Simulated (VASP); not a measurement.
The system is SrTe.

```xyz
2
Lattice="0.0368 3.7616 3.7616 3.7616 0.0368 3.7616 3.7616 3.7616 0.0368" Properties=species:S:1:pos:R:3 pbc="T T T"
Sr    0.0080    0.0080    0.0080
Te    1.8820    1.8820    1.8820
```

This cell differs from its parent crystal: strain along [111] +1.5%.

Program: VASP 6.6.1. Alike in all runs: task single point; potentials or basis VASP PAW PBE potentials, release 64 (Sr_sv, Te); no spin polarisation; cell as given; cutoff (eV) 520. Hardware: 1 thread of Intel(R) Xeon(R) Platinum 8488C (Sapphire Rapids), with other jobs on the host.

Order these runs on this cell by their wall time, lowest first.
A. level PBE; k mesh 6 × 6 × 6; smearing fermi-dirac 0.02 eV
B. level HSE06; k mesh 4 × 4 × 4; smearing gaussian 0.01 eV; grid for exact exchange (PRECFOCK) Normal; screening parameter 0.2079 1/Å
C. level r2SCAN; k mesh 6 × 6 × 6; smearing gaussian 0.01 eV

A (40 s), C (120 s), B (740 s).
